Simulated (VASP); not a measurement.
# CmSe2 (R-3m) in VASP: notebook

The runs below take CmSe2 through relaxation of shape and atoms at fixed volume, single point, with PBEsol+U.

Everything below comes from runs of VASP 6.6.1. Logs are shortened: lines on timing, memory, paths and dates and some standing lists are left out, and cuts for length are marked.

## Step 1: The cell of the first run

Symmetry: R-3m, No. 166, trigonal system. The conventional cell has a = 4.210 Å, b = 4.210 Å, c = 24.744 Å, α = 90.00°, β = 90.00°, γ = 120.00°. Within 3.7 Å of Cm (site symmetry -3m) lie 6 Se at 2.84 Å. Se (site symmetry 3m) has 3 Cm at 2.84 Å and 3 Se at 3.82 Å within 3.9 Å.

## Step 2: Relaxation of shape and atoms at fixed volume, PBEsol+U, collinear spin

File INCAR:

```
PREC = Accurate ; ENCUT = 600
EDIFF = 1E-6 ; ISMEAR = 0
SIGMA = 0.05 ; LREAL = False
LASPH = True ; NELM = 150
ALGO = Normal ; ISIF = 4
LWAVE = False ; LCHARG = False
ISPIN = 2 ; MAGMOM = 7.31 0 0
LORBIT = 11 ; LMAXMIX = 6
LDAU = True ; LDAUTYPE = 2
LDAUL = 3 -1 ; LDAUU = 3 0
LDAUJ = 0 0 ; LDAUPRINT = 1
GGA = PS ; IBRION = 2
NSW = 60 ; EDIFFG = -0.01
```

File KPOINTS:

```
Automatic mesh
0
Gamma
  6 6 6
```

File POSCAR:

```
CmSe2
1.0
    2.1048192522      1.2152179598      8.2478716881
   -2.1048192522      1.2152179598      8.2478716881
    0.0000000000     -2.4304359258      8.2478716872
Cm Se
1 2
Direct
    0.0000000000      0.0000000000      0.0000000000
    0.2738914824      0.2738914824      0.2738914824
    0.7261085176      0.7261085176      0.7261085176
```

Potentials or basis: VASP PAW PBE potentials, release 64 (Cm, Se).

Started as:

```sh
cat potpaw_PBE.64/Cm/POTCAR potpaw_PBE.64/Se/POTCAR > POTCAR
mpirun -np 1 vasp_std > vasp.out
```

OUTCAR:

```text
PREC = Accurate
   ENCUT = 600
   EDIFF = 1E-6
   ISMEAR = 0
   LREAL = False
   LASPH = True
   NELM = 150
   ISIF = 4
   ISPIN = 2
   LORBIT = 11
   GGA = PS
   IBRION = 2
   NSW = 60
   EDIFFG = -0.01

 ion  position               nearest neighbor table
   1  0.000  0.000  0.000-   3 2.84   3 2.84   2 2.84   2 2.84   3 2.84   2 2.84
   2  0.274  0.274  0.274-   1 2.84   1 2.84   1 2.84
   3  0.726  0.726  0.726-   1 2.84   1 2.84   1 2.84

  LATTYP: Found a trigonal (rhomboedric) cell.
 ALAT       =     8.5985118572
 COS(alpha) =     0.8801569035

  Lattice vectors:

 A1 = (   2.1048192522,   1.2152179598,   8.2478716881)
 A2 = (  -2.1048192522,   1.2152179598,   8.2478716881)
 A3 = (   0.0000000000,  -2.4304359258,   8.2478716872)

Analysis of symmetry for initial positions (statically):
=====================================================================
 Subroutine PRICEL returns:
 Original cell was already a primitive cell.

 Routine SETGRP: Setting up the symmetry group for a
 trigonal (rhombohedral) supercell.

 Subroutine GETGRP returns: Found 12 space group operations
 (whereof 12 operations were pure point group operations)
 out of a pool of 12 trial point group operations.

The static configuration has the point symmetry D_3d.

Analysis of symmetry for dynamics (positions and initial velocities):
=====================================================================
 Subroutine PRICEL returns:
 Original cell was already a primitive cell.

 Routine SETGRP: Setting up the symmetry group for a
 trigonal (rhombohedral) supercell.

 Subroutine GETGRP returns: Found 12 space group operations
 (whereof 12 operations were pure point group operations)
 out of a pool of 12 trial point group operations.

The dynamic configuration has the point symmetry D_3d.

Analysis of structural, dynamic, and magnetic symmetry:
=====================================================================
 Subroutine PRICEL returns:
 Original cell was already a primitive cell.

 Routine SETGRP: Setting up the symmetry group for a
 trigonal (rhombohedral) supercell.

 Subroutine GETGRP returns: Found 12 space group operations
 (whereof 12 operations were pure point group operations)
 out of a pool of 12 trial point group operations.

The overall configuration has the point symmetry D_3d.

 Subroutine INISYM returns: Found 12 space group operations
 (whereof 12 operations are pure point group operations),
 and found     1 'primitive' translations

----------------------------------------------------------------------------------------

                                     Primitive cell

  volume of cell :     126.5791

  direct lattice vectors                    reciprocal lattice vectors
     2.104819252  1.215217960  8.247871688     0.237550089  0.137149608  0.040414466
    -2.104819252  1.215217960  8.247871688    -0.237550089  0.137149608  0.040414466
     0.000000000 -2.430435926  8.247871687     0.000000000 -0.274299215  0.040414466

  length of vectors
[... 127 lines left out ...]

atom =   1  type =  1  l = 3

 onsite density matrix

spin component  1

  0.9613 -0.0000 -0.0000  0.0203  0.0000 -0.0000  0.0000
 -0.0000  0.9802 -0.0000 -0.0000 -0.0007  0.0000  0.0000
 -0.0000 -0.0000  0.9852  0.0000 -0.0000 -0.0007  0.0000
  0.0203 -0.0000  0.0000  0.9728  0.0000  0.0000 -0.0000
  0.0000 -0.0007 -0.0000  0.0000  0.9852 -0.0000  0.0000
 -0.0000  0.0000 -0.0007  0.0000 -0.0000  0.9802  0.0000
  0.0000  0.0000  0.0000 -0.0000  0.0000  0.0000  0.9893

spin component  2

  0.0337 -0.0000  0.0000 -0.0263  0.0000  0.0000  0.0000
 -0.0000  0.0288 -0.0000 -0.0000  0.0060  0.0000  0.0000
  0.0000 -0.0000  0.0120 -0.0000 -0.0000  0.0060 -0.0000
 -0.0263 -0.0000 -0.0000  0.0215  0.0000 -0.0000 -0.0000
  0.0000  0.0060 -0.0000  0.0000  0.0120 -0.0000  0.0000
  0.0000  0.0000  0.0060 -0.0000 -0.0000  0.0288  0.0000
  0.0000  0.0000 -0.0000 -0.0000  0.0000  0.0000  0.0126

 occupancies and eigenvectors

  o =  0.0005  v =  0.0000  0.0000  0.0000  0.0000  0.0000  0.0000  0.0000  0.6226  0.0000 -0.0000  0.7825 -0.0000  0.0000 -0.0000      0.0000  0.0000  0.0000  0.0000  0.0000  0.0000  0.0000  0.0000  0.0000  0.0000  0.0000  0.0000  0.0000  0.0000
  o =  0.0101  v =  0.0000  0.0000  0.0000  0.0000  0.0000  0.0000  0.0000  0.0000  0.3040  0.0000  0.0000 -0.9527 -0.0000  0.0000      0.0000  0.0000  0.0000  0.0000  0.0000  0.0000  0.0000  0.0000  0.0000  0.0000  0.0000  0.0000  0.0000  0.0000
  o =  0.0101  v =  0.0000  0.0000  0.0000  0.0000  0.0000  0.0000  0.0000  0.0000 -0.0000  0.9527  0.0000  0.0000 -0.3040 -0.0000      0.0000  0.0000  0.0000  0.0000  0.0000  0.0000  0.0000  0.0000  0.0000  0.0000  0.0000  0.0000  0.0000  0.0000
  o =  0.0126  v =  0.0000  0.0000  0.0000  0.0000  0.0000  0.0000  0.0000  0.0000 -0.0000 -0.0000  0.0000  0.0000  0.0000  1.0000      0.0000  0.0000  0.0000  0.0000  0.0000  0.0000  0.0000  0.0000  0.0000  0.0000  0.0000  0.0000  0.0000  0.0000
  o =  0.0307  v =  0.0000  0.0000  0.0000  0.0000  0.0000  0.0000  0.0000  0.0000 -0.9527 -0.0000 -0.0000 -0.3040 -0.0000 -0.0000      0.0000  0.0000  0.0000  0.0000  0.0000  0.0000  0.0000  0.0000  0.0000  0.0000  0.0000  0.0000  0.0000  0.0000
  o =  0.0307  v =  0.0000  0.0000  0.0000  0.0000  0.0000  0.0000  0.0000 -0.0000 -0.0000  0.3040  0.0000 -0.0000  0.9527 -0.0000      0.0000  0.0000  0.0000  0.0000  0.0000  0.0000  0.0000  0.0000  0.0000  0.0000  0.0000  0.0000  0.0000  0.0000
  o =  0.0546  v =  0.0000  0.0000  0.0000  0.0000  0.0000  0.0000  0.0000 -0.7825 -0.0000 -0.0000  0.6226 -0.0000 -0.0000 -0.0000      0.0000  0.0000  0.0000  0.0000  0.0000  0.0000  0.0000  0.0000  0.0000  0.0000  0.0000  0.0000  0.0000  0.0000
  o =  0.9459  v =  0.7976 -0.0000  0.0000 -0.6032 -0.0000  0.0000 -0.0000  0.0000  0.0000  0.0000  0.0000  0.0000  0.0000  0.0000      0.0000  0.0000  0.0000  0.0000  0.0000  0.0000  0.0000  0.0000  0.0000  0.0000  0.0000  0.0000  0.0000  0.0000
  o =  0.9801  v =  0.0000 -0.9912 -0.0000  0.0000 -0.1326 -0.0000  0.0000  0.0000  0.0000  0.0000  0.0000  0.0000  0.0000  0.0000      0.0000  0.0000  0.0000  0.0000  0.0000  0.0000  0.0000  0.0000  0.0000  0.0000  0.0000  0.0000  0.0000  0.0000
  o =  0.9801  v = -0.0000 -0.0000  0.1326 -0.0000 -0.0000  0.9912 -0.0000  0.0000  0.0000  0.0000  0.0000  0.0000  0.0000  0.0000      0.0000  0.0000  0.0000  0.0000  0.0000  0.0000  0.0000  0.0000  0.0000  0.0000  0.0000  0.0000  0.0000  0.0000
  o =  0.9853  v =  0.0000 -0.1326 -0.0000 -0.0000  0.9912  0.0000 -0.0000  0.0000  0.0000  0.0000  0.0000  0.0000  0.0000  0.0000      0.0000  0.0000  0.0000  0.0000  0.0000  0.0000  0.0000  0.0000  0.0000  0.0000  0.0000  0.0000  0.0000  0.0000
  o =  0.9853  v = -0.0000 -0.0000  0.9912 -0.0000  0.0000 -0.1326  0.0000  0.0000  0.0000  0.0000  0.0000  0.0000  0.0000  0.0000      0.0000  0.0000  0.0000  0.0000  0.0000  0.0000  0.0000  0.0000  0.0000  0.0000  0.0000  0.0000  0.0000  0.0000
  o =  0.9881  v =  0.6032 -0.0000  0.0000  0.7976  0.0000  0.0000  0.0000  0.0000  0.0000  0.0000  0.0000  0.0000  0.0000  0.0000      0.0000  0.0000  0.0000  0.0000  0.0000  0.0000  0.0000  0.0000  0.0000  0.0000  0.0000  0.0000  0.0000  0.0000
  o =  0.9893  v =  0.0000  0.0000 -0.0000  0.0000  0.0000  0.0000  1.0000  0.0000  0.0000  0.0000  0.0000  0.0000  0.0000  0.0000      0.0000  0.0000  0.0000  0.0000  0.0000  0.0000  0.0000  0.0000  0.0000  0.0000  0.0000  0.0000  0.0000  0.0000

 number of electron      29.9999999 magnetization       6.0005772

 Free energy of the ion-electron system (eV)
  ---------------------------------------------------
  ext. energy  EPLUGINS =         0.00000000
  ---------------------------------------------------
  free energy    TOTEN  =       -28.69360305 eV

  energy without entropy =      -28.68799301  energy(sigma->0) =      -28.69079803

 E-fermi :   0.5694     XC(G=0):  -7.2679

 val. band max:        0.5687023696   @ k =   0.5000   0.1667  -0.0000
 cond. band min:       0.5695250973   @ k =  -0.1667   0.3333   0.1667
 fundamental gap:      0.0008227277
 Fermi energy:         0.5694175427

 spin component 1

 k-point     1 :       0.0000    0.0000    0.0000
  band No.  band energies     occupation
      1     -50.4056      1.00000
      2     -20.3159      1.00000
      3     -20.1360      1.00000
      4     -20.1360      1.00000
      5     -11.2887      1.00000
      6     -10.2659      1.00000
[... 1241 lines left out ...]
     22       6.3383      0.00000
     23       7.4515      0.00000

 [... further k-points ...]

------------------------ aborting loop because EDIFF is reached ----------------------------------------

  FORCE on cell =-STRESS in cart. coord.  units (eV):
  Direction    XX          YY          ZZ          XY          YZ          ZX
  --------------------------------------------------------------------------------------
  -------------------------------------------------------------------------------------
  Total       -0.0788030     -0.0788030     -0.0381155      0.0000000     -0.0000000      0.0000000
  in kB       -0.9974499     -0.9974499     -0.4824469      0.0000000     -0.0000000      0.0000000
  external PRESSURE =      -0.8257822 kB  Pullay stress =       0.0000000 kB

 VOLUME and BASIS-vectors are now :
 -----------------------------------------------------------------------------
  energy-cutoff  :      600.00
  volume of cell :      126.58
      direct lattice vectors                 reciprocal lattice vectors
     2.104819252  1.215217960  8.247871688     0.237550089  0.137149608  0.040414466
    -2.104819252  1.215217960  8.247871688    -0.237550089  0.137149608  0.040414466
     0.000000000 -2.430435926  8.247871687     0.000000000 -0.274299215  0.040414466

 POSITION                                       TOTAL-FORCE (eV/Angst)
 -----------------------------------------------------------------------------------
      0.00000      0.00000      0.00000         0.000000     -0.000000      0.000000
      0.00000     -0.00000      6.77707         0.000000      0.000000     -0.000840
      0.00000     -0.00000     17.96655         0.000000     -0.000000      0.000840
 -----------------------------------------------------------------------------------
    total drift:                                0.000000      0.000000      0.000000

  FREE ENERGIE OF THE ION-ELECTRON SYSTEM (eV)
  ---------------------------------------------------
  free  energy   TOTEN  =       -28.6936030467 eV

  energy  without entropy=      -28.6879930072  energy(sigma->0) =      -28.69079803

 reached required accuracy - stopping structural energy minimisation

 total charge

# of ion       s       p       d       f       tot
--------------------------------------------------
    1        2.173   6.239   0.772   6.985  16.169
    2        1.465   2.361   0.017   0.000   3.843
    3        1.465   2.361   0.017   0.000   3.843
--------------------------------------------------
tot          5.103  10.960   0.806   6.985  23.854

 magnetization (x)

# of ion       s       p       d       f       tot
--------------------------------------------------
    1        0.027  -0.110   0.125   6.692   6.735
    2       -0.008  -0.307   0.004   0.000  -0.311
    3       -0.008  -0.307   0.004   0.000  -0.311
--------------------------------------------------
tot          0.011  -0.724   0.133   6.692   6.112
```

It took 39 min on 1 thread of AMD EPYC 7R13 (Zen 3), shared host; peak memory 1.1 GiB.

Results:

* Free energy: -28.6936 eV
* Pressure after relaxing: -0.1 GPa
* Band gap on the k mesh: zero (filled and empty bands overlap)
* Net moment: 6.00 μB per cell
* Site moments: Cm +6.74; Se -0.31 μB
* Valence electrons inside the program's atomic spheres: Cm 16.17; Se 3.84

Final structure:
```
Cm Se
1.0
     2.10482    1.21522    8.24787
    -2.10482    1.21522    8.24787
     0.00000   -2.43044    8.24787
Cm Se
1 2
Direct
  0.00000 0.00000 0.00000
  0.27389 0.27389 0.27389
  0.72611 0.72611 0.72611
```

Levels at points of the mesh, in eV from the Fermi level:
Spin up:
```csv
k point,band 16,band 17,band 18,band 19,band 20,band 21
"(0.00, 0.00, 0.00)",-1.91,0.49,0.76,0.76,3.12,3.12
"(0.50, 0.00, 0.00)",-1.40,-1.12,-0.08,0.00,2.54,4.50
"(0.50, 0.50, 0.00)",-1.42,-1.07,-0.08,0.03,2.51,4.47
"(0.50, 0.50, 0.50)",-1.91,0.27,0.76,0.76,3.12,3.12
```
Spin down:
```csv
k point,band 8,band 9,band 10,band 11,band 12,band 13,band 14,band 15,band 16,band 17
"(0.00, 0.00, 0.00)",-1.87,-1.87,-0.72,-0.27,-0.27,3.30,3.52,3.52,3.72,3.95
"(0.50, 0.00, 0.00)",-1.56,-1.50,-1.29,-0.78,-0.68,3.18,3.24,3.29,3.33,3.53
"(0.50, 0.50, 0.00)",-1.58,-1.50,-1.24,-0.76,-0.69,3.13,3.23,3.29,3.33,3.52
"(0.50, 0.50, 0.50)",-1.87,-1.87,-0.88,-0.27,-0.27,3.27,3.52,3.52,3.72,3.89
```

Eigenvalues of the final occupation matrices:
```csv
site,spin,trace,eigenvalues
site 1 f,1,6.85,0.95 0.98 0.98 0.99 0.99 0.99 0.99
site 1 f,2,0.15,0.00 0.01 0.01 0.01 0.03 0.03 0.05
```

Caveat: the magnetic or orbital state may not be the lowest; the PAW data sets were made with another functional, which shifts forces and pressure a little; spin-orbit coupling is left out, which moves the levels of the heavy elements.

## Step 3: Single point, PBEsol+U, collinear spin

File INCAR:

```
SYSTEM = CmSe2
ALGO = Normal ; EDIFF = 1E-7
ENCUT = 520 ; GGA = PS
ISIF = 2 ; ISMEAR = 0
ISPIN = 2 ; LASPH = .TRUE.
LCHARG = .FALSE. ; LDAU = .TRUE.
LDAUJ = 0 0 ; LDAUL = 3 -1
LDAUPRINT = 1 ; LDAUTYPE = 2
LDAUU = 3 0 ; LMAXMIX = 6
LORBIT = 11 ; LREAL = .FALSE.
LWAVE = .FALSE. ; MAGMOM = 7.31 0 0
NBANDS = 26 ; NELM = 150
PREC = Accurate ; SIGMA = 0.05
```

File KPOINTS:

```
k-points
0
G
  6 6 6
  0 0 0
```

POSCAR is that of step 2.

Potentials or basis: VASP PAW PBE potentials, release 64 (Cm, Se).

Started as:

```sh
cat potpaw_PBE.64/Cm/POTCAR potpaw_PBE.64/Se/POTCAR > POTCAR
mpirun -np 1 vasp_std > vasp.out
```

OUTCAR:

```text
SYSTEM = CmSe2
   EDIFF = 1E-7
   ENCUT = 520
   GGA = PS
   ISIF = 2
   ISMEAR = 0
   ISPIN = 2
   LASPH = .TRUE.
   LORBIT = 11
   LREAL = .FALSE.
   NELM = 150
   PREC = Accurate

 ion  position               nearest neighbor table
   1  0.000  0.000  0.000-   3 2.84   3 2.84   2 2.84   2 2.84   3 2.84   2 2.84
   2  0.274  0.274  0.274-   1 2.84   1 2.84   1 2.84
   3  0.726  0.726  0.726-   1 2.84   1 2.84   1 2.84

  LATTYP: Found a trigonal (rhomboedric) cell.
 ALAT       =     8.5985118572
 COS(alpha) =     0.8801569035

  Lattice vectors:

 A1 = (   2.1048192522,   1.2152179598,   8.2478716881)
 A2 = (  -2.1048192522,   1.2152179598,   8.2478716881)
 A3 = (   0.0000000000,  -2.4304359258,   8.2478716872)

Analysis of symmetry for initial positions (statically):
=====================================================================
[... 1639 lines left out ...]

------------------------ aborting loop because EDIFF is reached ----------------------------------------

  FORCE on cell =-STRESS in cart. coord.  units (eV):
  Direction    XX          YY          ZZ          XY          YZ          ZX
  --------------------------------------------------------------------------------------
  -------------------------------------------------------------------------------------
  Total       -0.0764605     -0.0764605     -0.0353800      0.0000000     -0.0000000      0.0000000
  in kB       -0.9677993     -0.9677993     -0.4478229      0.0000000     -0.0000000      0.0000000
  external PRESSURE =      -0.7944738 kB  Pullay stress =       0.0000000 kB

 VOLUME and BASIS-vectors are now :
 -----------------------------------------------------------------------------
  energy-cutoff  :      520.00
  volume of cell :      126.58
      direct lattice vectors                 reciprocal lattice vectors
     2.104819252  1.215217960  8.247871688     0.237550089  0.137149608  0.040414466
    -2.104819252  1.215217960  8.247871688    -0.237550089  0.137149608  0.040414466
     0.000000000 -2.430435926  8.247871687     0.000000000 -0.274299215  0.040414466

 POSITION                                       TOTAL-FORCE (eV/Angst)
 -----------------------------------------------------------------------------------
      0.00000      0.00000      0.00000         0.000000     -0.000000      0.000000
      0.00000     -0.00000      6.77707         0.000000      0.000000     -0.000932
      0.00000     -0.00000     17.96655         0.000000     -0.000000      0.000932
 -----------------------------------------------------------------------------------
    total drift:                               -0.000000     -0.000000     -0.000000

  FREE ENERGIE OF THE ION-ELECTRON SYSTEM (eV)
  ---------------------------------------------------
  free  energy   TOTEN  =       -28.6922109981 eV

  energy  without entropy=      -28.6866009430  energy(sigma->0) =      -28.68940597

 total charge

# of ion       s       p       d       f       tot
--------------------------------------------------
    1        2.173   6.241   0.772   6.985  16.170
    2        1.465   2.361   0.017   0.000   3.842
    3        1.465   2.361   0.017   0.000   3.842
--------------------------------------------------
tot          5.103  10.962   0.806   6.985  23.855

 magnetization (x)

# of ion       s       p       d       f       tot
--------------------------------------------------
    1        0.027  -0.110   0.125   6.692   6.735
    2       -0.008  -0.307   0.004   0.000  -0.311
    3       -0.008  -0.307   0.004   0.000  -0.311
--------------------------------------------------
tot          0.011  -0.724   0.133   6.692   6.112
```

OSZICAR:

```text
N       E                     dE             d eps       ncg     rms          rms(c)
DAV:   1     0.237021894129E+03    0.23702E+03   -0.12394E+04  3328   0.113E+03
DAV:   2     0.175892773677E+02   -0.21943E+03   -0.20422E+03  4032   0.276E+02
[... 35 lines left out ...]
DAV:  38    -0.286922724917E+02   -0.37795E-04   -0.41787E-05  4672   0.548E-02    0.907E-02
DAV:  39    -0.286922206014E+02    0.51890E-04   -0.73067E-05  4050   0.108E-01    0.590E-02
DAV:  40    -0.286922203442E+02    0.25720E-06   -0.86753E-06  4632   0.160E-02    0.301E-02
DAV:  41    -0.286922136010E+02    0.67431E-05   -0.36182E-06  4222   0.221E-02    0.293E-02
DAV:  42    -0.286922119261E+02    0.16749E-05   -0.80592E-06  5368   0.339E-02    0.210E-02
DAV:  43    -0.286922109628E+02    0.96330E-06   -0.33608E-06  5192   0.167E-02    0.646E-03
DAV:  44    -0.286922109981E+02   -0.35317E-07   -0.49600E-07  3480   0.367E-03
   1 F= -.28692211E+02 E0= -.28689406E+02  d E =-.561006E-02  mag=     6.0000
```

Wall time 40 min (1 thread of Intel Xeon Platinum 8259CL at 2.50GHz (Skylake/Cascade Lake), shared host); peak memory 0.9 GiB.

What came out:

- Free energy: -28.6922 eV
- Pressure: -0.1 GPa
- Band gap on the k mesh: zero (filled and empty bands overlap)
- Net moment: 6.00 μB per cell
- Site moments: Cm +6.74; Se -0.31 μB
- Valence electrons inside the program's atomic spheres: Cm 16.17; Se 3.84

Eigenvalues of the final occupation matrices:
```csv
site,spin,trace,eigenvalues
site 1 f,1,6.85,0.95 0.98 0.98 0.99 0.99 0.99 0.99
site 1 f,2,0.15,0.00 0.01 0.01 0.01 0.03 0.03 0.05
```

Caveat: the magnetic or orbital state may not be the lowest; the PAW data sets were made with another functional, which shifts forces and pressure a little; spin-orbit coupling is left out, which moves the levels of the heavy elements.
